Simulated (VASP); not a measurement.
Here is a VASP 6.6.1 calculation.

Contents of INCAR:

```
SYSTEM = Y2TaN3
ALGO     = Normal         ! electronic algorithm
EDIFF    = 1E-6           ! SCF threshold, eV
ENCUT    = 600            ! plane-wave cutoff, eV
GGA      = PE             ! functional
GGA_COMPAT= .FALSE.      
ISIF     = 2              ! what is computed and relaxed
ISMEAR   = 0              ! smearing method
LASPH    = .TRUE.         ! aspherical terms in the spheres
LCHARG   = .FALSE.        ! write CHGCAR
LREAL    = .FALSE.        ! projectors in reciprocal space
LWAVE    = .FALSE.        ! write WAVECAR
NBANDS   = 33             ! bands
NELM     = 120            ! most SCF steps
PREC     = Accurate       ! precision mode
SIGMA    = 0.1            ! smearing width, eV
```

The input KPOINTS:

```
k-points
0
G
  6 6 4
  0 0 0
```

Contents of POSCAR:

```
Y2TaN3
1.0
    3.6528973500      0.0000000000      0.0000000000
    0.0000000000      3.6528973500      0.0000000000
    0.0000000000      0.0000000000      7.2501844500
Y Ta N
2 1 3
Direct
    0.0000000000      0.0000000000      0.0000000000
    0.5000000000      0.5000000000      0.5000000000
    0.0000000000      0.0000000000      0.5000000000
    0.0000000000      0.0000000000      0.7167874000
    0.0000000000      0.0000000000      0.2832126000
    0.5000000000      0.5000000000      0.0000000000
```

Potentials or basis: VASP PAW PBE potentials, release 64 (Y_sv, Ta_pv, N).

Command:

```sh
$ cat potpaw_PBE.64/Y_sv/POTCAR potpaw_PBE.64/Ta_pv/POTCAR potpaw_PBE.64/N/POTCAR > POTCAR
$ mpirun -np 1 vasp_std > vasp.out
```

Task: Estimate the pressure.

Result: 51.7 GPa.

Task: Estimate the largest force.

Result: 15.712 eV/Å.

Task: What does it give for the band gap on the k mesh?

Result: Zero (bands 24 and 25 overlap by 0.80 eV).

Stress tensor (GPa, compression positive):
```
 18.25   0.00   0.00
  0.00  18.25   0.00
  0.00   0.00 118.51
```

Caveat: the stress differs along the axes, from 18 to 119 GPa; spin-orbit coupling is left out, which moves the levels of the heavy elements; forces of over 1 eV/Å act on the atoms, so gaps and moduli don't describe the material at rest.

The PBE single point behind this (6 atoms in its input) needed 2.5 min of wall time on one MPI rank of Intel Xeon Platinum 8488C (Sapphire Rapids). The host was shared, so the time is rough.
